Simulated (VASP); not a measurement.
# SnS2 in VASP: single point with PBE0

Aim: the single point of SnS2 with PBE0.

Everything below comes from runs of VASP 6.6.1. Logs are shortened: lines on timing, memory, paths and dates and some standing lists are left out, and cuts for length are marked.

## 1. The cell of the first run

The cell holds a sheet with vacuum, 3 atoms: a = 3.664 Å, b = 3.664 Å, c = 18.968 Å, α = 90.00°, β = 90.00°, γ = 120.00°.

## 2. Single point, PBE0

POSCAR reads:

```
SnS2
1.0
    3.6644076023      0.0000000000      0.0000000000
   -1.8322038011      3.1734700734      0.0000000000
    0.0000000000      0.0000000000     18.9683671919
S Sn
2 1
Direct
    0.3333333333      0.6666666667      0.4217548047
    0.6666666667      0.3333333333      0.5782451953
    0.0000000000      0.0000000000      0.5000000000
```

INCAR.step1 reads:

```
SYSTEM = SnS2
ALGO = Normal ; DIPOL = 0.5 0.5 0.500
EDIFF = 1E-5 ; ENCUT = 400
GGA = PE ; GGA_COMPAT = .False.
IDIPOL = 3 ; ISIF = 2
ISMEAR = 0 ; LASPH = .True.
LDIPOL = .True. ; LREAL = .False.
LWAVE = .True. ; NBANDS = 20
NELM = 120 ; NELMDL = -8
PREC = Accurate ; SIGMA = 0.03
```

INCAR.step2 reads:

```
SYSTEM = SnS2
AEXX = 0.25 ; ALGO = Normal
DIPOL = 0.5 0.5 0.500 ; EDIFF = 1E-6
ENCUT = 400 ; GGA = PE
GGA_COMPAT = .False. ; IDIPOL = 3
ISIF = 2 ; ISMEAR = 0
ISTART = 1 ; LASPH = .True.
LCHARG = .True. ; LDIPOL = .True.
LELF = .True. ; LHFCALC = .True.
LREAL = .False. ; LVACPOTAV = .True.
LVHAR = .True. ; LWAVE = .False.
NBANDS = 20 ; NELM = 120
PREC = Accurate ; PRECFOCK = Normal
SIGMA = 0.03
```

KPOINTS reads:

```
k-points
0
Gamma
  6 6 1
  0 0 0
```

Potentials or basis: VASP PAW PBE potentials, release 64 (S, Sn_d).

Started as:

```
$ cat potpaw_PBE.64/S/POTCAR potpaw_PBE.64/Sn_d/POTCAR > POTCAR
$ cp INCAR.step1 INCAR
$ mpirun -np 1 vasp_std > vasp.out
$ cp INCAR.step2 INCAR
$ mpirun -np 1 vasp_std > vasp.out
```

OUTCAR:

```text
SYSTEM = SnS2
   AEXX = 0.25
   EDIFF = 1E-6
   ENCUT = 400
   GGA = PE
   ISIF = 2
   ISMEAR = 0
   ISTART = 1
   LASPH = .True.
   LHFCALC = .True.
   LREAL = .False.
   NELM = 120
   PREC = Accurate
   PRECFOCK = Normal

 ion  position               nearest neighbor table
   1  0.333  0.667  0.422-   3 2.58   3 2.58   3 2.58
   2  0.667  0.333  0.578-   3 2.58   3 2.58   3 2.58
   3  0.000  0.000  0.500-   1 2.58   2 2.58   1 2.58   2 2.58   2 2.58   1 2.58

  LATTYP: Found a hexagonal cell.
 ALAT       =     3.6644076023
 C/A-ratio  =     5.1763802640

  Lattice vectors:

 A1 = (   3.6644076023,   0.0000000000,   0.0000000000)
 A2 = (  -1.8322038011,   3.1734700734,   0.0000000000)
 A3 = (   0.0000000000,   0.0000000000,  18.9683671919)

Analysis of symmetry for initial positions (statically):
=====================================================================
 Subroutine PRICEL returns:
 Original cell was already a primitive cell.

 Routine SETGRP: Setting up the symmetry group for a
 hexagonal supercell.

 Subroutine GETGRP returns: Found 12 space group operations
 (whereof 12 operations were pure point group operations)
 out of a pool of 24 trial point group operations.

The static configuration has the point symmetry D_3d.

Analysis of symmetry for dynamics (positions and initial velocities):
=====================================================================
 Subroutine PRICEL returns:
 Original cell was already a primitive cell.

 Routine SETGRP: Setting up the symmetry group for a
 hexagonal supercell.

 Subroutine GETGRP returns: Found 12 space group operations
 (whereof 12 operations were pure point group operations)
 out of a pool of 24 trial point group operations.

The dynamic configuration has the point symmetry D_3d.

 Subroutine INISYM returns: Found 12 space group operations
 (whereof 12 operations are pure point group operations),
 and found     1 'primitive' translations

----------------------------------------------------------------------------------------

                                     Primitive cell

  volume of cell :     220.5810
[... 78 lines left out ...]
   NFREE  =      0    steps in history (QN), initial steepest desc. (CG)
   ISIF   =      2    stress and relaxation
   ISYM   =      3    0-nonsym 1-usesym 2-fastsym
   POTIM  = 0.5000    time-step for ionic-motion
   TEBEG  =    0.0;   TEEND  =   0.0 temperature during run
   PSTRESS=    0.0 pullay stress
   NELECT =      26.0000    total number of electrons
   NUPDOWN=      -1.0000    fix difference up-down
   EMIN   =  10.00;   EMAX   =-10.00  energy-range for DOS
   EFERMI =   0.00;   METHOD = LEGACY
   ISMEAR =     0;   SIGMA  =   0.03  broadening in eV -4-tet -1-fermi 0-gaus
   EFERMI_NEDOS =   21; number of points for ismear=-14 and -15
   IALGO  =     38    algorithm
   IMIX   =      1    mixing-type and parameters
     AMIX     =   0.40;   BMIX     =  1.00
     AMIX_MAG =   1.60;   BMIX_MAG =  1.00
  volume/ion in A,a.u.               =      73.53       496.18
  Fermi-wavevector in a.u.,A,eV,Ry     =   0.802681  1.516848  8.766200  0.644298
  Thomas-Fermi vector in A             =   1.910405
   LORBIT       =      0    0 simple, 1 ext, 2 COOP (PROOUT), +10 PAW based schemes
   GGA     = PE    functional components
   LHFCALC =     T    Hartree Fock is set to
   PRECFOCK=normal    Normal, Fast or Accurate (Low or Medium for compatibility)
   ENCUT4O =  -1.0   cutoff for four orbital integrals eV
   NKREDX  =     1    reduce k-point grid by
   NKREDY  =     1    reduce k-point grid by
   NKREDZ  =     1    reduce k-point grid by
   AEXX    =    0.2500 exact exchange contribution
   HFSCREEN=    0.0000 screening length (either q_TF or 0.3 A-1)
   HFSCREENC=   0.0000 screening length for correlation (either q_TF or 0.3 A-1)
   ENCUTFOCK=  -1.0 apply spherical cutoff to Coloumb kernel
   IVDW    =     0    specifies the selected vdW correction
   LEPSILON=     F    determine dielectric tensor
   LRPA    =     F    only Hartree local field effects (RPA)
 non-spin polarized calculation
 Gauss-broadening in eV      SIGMA  =   0.03
  energy-cutoff  :      400.00
  volume of cell :      220.58
 maximum number of plane-waves:      4074
 NGX is ok and might be reduce to    24

 dipolmoment           0.000000      0.000000     -0.000000 electrons x Angstroem

 number of electron      26.0000005 magnetization

 dipolmoment           0.000000      0.000000      0.000000 electrons x Angstroem

 Free energy of the ion-electron system (eV)
  ---------------------------------------------------
  ext. energy  EPLUGINS =         0.00000000
  ---------------------------------------------------
  free energy    TOTEN  =       -17.76776763 eV

  energy without entropy =      -17.76776763  energy(sigma->0) =      -17.76776763

 E-fermi :  -4.1183     XC(G=0):  -2.6779

 val. band max:       -4.2521442225   @ k =   0.1667   0.0000   0.0000
 cond. band min:      -1.1472667459   @ k =   0.5000   0.0000   0.0000
 fundamental gap:      3.1048774766
 Fermi energy:        -4.1182686017

 k-point     1 :       0.0000    0.0000    0.0000
  band No.  band energies     occupation
      1     -27.0597      2.00000
      2     -27.0597      2.00000
      3     -26.9977      2.00000
      4     -26.9753      2.00000
      5     -26.9753      2.00000
      6     -19.0950      2.00000
[... 150 lines left out ...]
     19       6.8205      0.00000
     20       6.8205      0.00000

------------------------ aborting loop because EDIFF is reached ----------------------------------------

  FORCE on cell =-STRESS in cart. coord.  units (eV):
  Direction    XX          YY          ZZ          XY          YZ          ZX
  --------------------------------------------------------------------------------------
  -------------------------------------------------------------------------------------
  Total       -0.7530495     -0.7530495     -1.4030544     -0.0000000      0.0000000      0.0000000
  in kB       -5.4697313     -5.4697313    -10.1910036     -0.0000000      0.0000000      0.0000000
  external PRESSURE =      -7.0434888 kB  Pullay stress =       0.0000000 kB

 VOLUME and BASIS-vectors are now :
 -----------------------------------------------------------------------------
  energy-cutoff  :      400.00
  volume of cell :      220.58
      direct lattice vectors                 reciprocal lattice vectors
     3.664407602  0.000000000  0.000000000     0.272895406  0.157556236  0.000000000
    -1.832203801  3.173470073  0.000000000     0.000000000  0.315112472  0.000000000
     0.000000000  0.000000000 18.968367192     0.000000000  0.000000000  0.052719351

 POSITION                                       TOTAL-FORCE (eV/Angst)
 -----------------------------------------------------------------------------------
     -0.00000      2.11565      8.00000        -0.000000      0.000000      0.445446
      1.83220      1.05782     10.96837        -0.000000     -0.000000     -0.445446
      0.00000      0.00000      9.48418         0.000000      0.000000      0.000000
 -----------------------------------------------------------------------------------
    total drift:                                0.000001     -0.000001     -0.000002

  FREE ENERGIE OF THE ION-ELECTRON SYSTEM (eV)
  ---------------------------------------------------
  free  energy   TOTEN  =       -17.7677676271 eV

  energy  without entropy=      -17.7677676271  energy(sigma->0) =      -17.76776763

 vacuum level on the upper side and lower side of the slab         3.474         3.474
```

OSZICAR.step1:

```text
N       E                     dE             d eps       ncg     rms          rms(c)
DAV:   1     0.165732574255E+03    0.16573E+03   -0.10318E+04   312   0.910E+02
DAV:   2     0.457835752630E+01   -0.16115E+03   -0.15741E+03   356   0.227E+02
DAV:   3    -0.132193324764E+02   -0.17798E+02   -0.17721E+02   364   0.901E+01
DAV:   4    -0.137049909307E+02   -0.48566E+00   -0.48507E+00   360   0.169E+01
DAV:   5    -0.137222822121E+02   -0.17291E-01   -0.17291E-01   424   0.299E+00
DAV:   6    -0.137229103576E+02   -0.62815E-03   -0.62814E-03   388   0.463E-01
DAV:   7    -0.137229185839E+02   -0.82263E-05   -0.82262E-05   420   0.578E-02
DAV:   8    -0.137229187574E+02   -0.17352E-06   -0.17357E-06   284   0.907E-03    0.834E+00
DAV:   9    -0.132269749001E+02    0.49594E+00   -0.10538E+00   428   0.106E+01    0.610E+00
DAV:  10    -0.132131050421E+02    0.13870E-01   -0.46220E-01   352   0.425E+00    0.100E+00
DAV:  11    -0.132005896130E+02    0.12515E-01   -0.70194E-02   400   0.254E+00    0.688E-01
DAV:  12    -0.132010767906E+02   -0.48718E-03   -0.50689E-03   316   0.442E-01    0.140E-01
DAV:  13    -0.132010776713E+02   -0.88071E-06   -0.55396E-04   396   0.222E-01    0.957E-02
DAV:  14    -0.132011395837E+02   -0.61912E-04   -0.11155E-04   336   0.645E-02    0.277E-02
DAV:  15    -0.132011659066E+02   -0.26323E-04   -0.91063E-06   288   0.227E-02    0.181E-02
DAV:  16    -0.132012241448E+02   -0.58238E-04   -0.11942E-05   248   0.219E-02    0.880E-03
DAV:  17    -0.132012506072E+02   -0.26462E-04   -0.19977E-06   288   0.987E-03    0.390E-03
DAV:  18    -0.132012954212E+02   -0.44814E-04   -0.63442E-06   244   0.882E-03    0.664E-03
DAV:  19    -0.132012984520E+02   -0.30309E-05   -0.64497E-07   312   0.531E-03
   1 F= -.13201298E+02 E0= -.13201298E+02  d E =-.320672E-20
```

It took 11 min on 1 thread of Intel Xeon Platinum 8259CL at 2.50GHz (Skylake/Cascade Lake), shared host; peak memory 0.27 GiB.

What came out:

- Free energy: -17.7678 eV
- Largest force: 0.445 eV/Å
- Band gap on the k mesh: 3.10 eV (least direct gap 3.40 eV)

Forces on the atoms (eV/Å):
```
S    0.000  0.000  0.445
S    0.000  0.000 -0.445
Sn   0.000  0.000  0.000
```

Caveat: the PAW data sets were made with another functional, which shifts forces and pressure a little; spin-orbit coupling is left out, which moves the levels of the heavy elements.
